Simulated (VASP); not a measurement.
Y2Be2N: single point with PBE

Crystal: Y2Be2N.

```
Y Be N
1.0
     4.06032    0.00000    0.00000
     0.00000    4.06032    0.00000
     0.00000    0.00000    7.45248
Y Be N
2 2 1
Cartesian
  0.0000 0.0000 1.7442
  0.0000 0.0000 5.7083
  2.0302 2.0302 0.9964
  2.0302 2.0302 6.4561
  0.0000 0.0000 3.7262
```

The cell was generated, and may not be a known phase.

```yaml
Program: VASP 6.6.1
Task: single point
Functional: PBE
Potentials_or_basis: VASP PAW PBE potentials, release 64 (Y_sv, Be, N)
Cutoff: 520 eV
k_mesh: 10 × 10 × 6
Occupations: gaussian, width 0.1 eV
Spin: no spin polarisation
```

| Item | Value |
| --- | --- |
| Pressure | 0.0 GPa |
| Largest force | 0.042 eV/Å |
| Band gap on the k mesh | zero (an odd number of electrons rules out a gap without spin polarisation) |

Forces on the atoms (eV/Å):
```
Y    0.000  0.000 -0.042
Y    0.000  0.000  0.042
Be   0.000  0.000  0.010
Be   0.000  0.000 -0.010
N    0.000  0.000  0.000
```

Stress tensor (GPa, compression positive):
```
-0.01  0.00  0.00
 0.00 -0.01  0.00
 0.00  0.00  0.15
```

Levels at points of the mesh, in eV from the Fermi level:
| k point | band 13 | band 14 | band 15 | band 16 | band 17 | band 18 | band 19 | band 20 |
| --- | --- | --- | --- | --- | --- | --- | --- | --- |
| (0.00, 0.00, 0.00) | -0.66 | -0.66 | -0.62 | 0.93 | 1.45 | 1.45 | 1.70 | 3.74 |
| (0.50, 0.00, 0.00) | -0.91 | -0.53 | -0.52 | -0.15 | 0.44 | 1.66 | 1.77 | 2.11 |
| (0.50, 0.50, 0.00) | -1.22 | -0.89 | -0.83 | -0.83 | 0.65 | 2.13 | 2.13 | 2.53 |
| (0.00, 0.00, 0.50) | -0.52 | -0.52 | 0.12 | 1.05 | 1.17 | 1.17 | 1.54 | 3.82 |
| (0.50, 0.00, 0.50) | -1.22 | -0.43 | -0.34 | -0.32 | 0.48 | 1.11 | 1.70 | 3.32 |
| (0.50, 0.50, 0.50) | -1.22 | -1.22 | -1.22 | -1.22 | 0.92 | 2.07 | 2.07 | 3.64 |

It took 3.8 min on 1 thread of Intel(R) Xeon(R) Platinum 8488C (Sapphire Rapids) (shared host), peak memory 0.4 GiB.
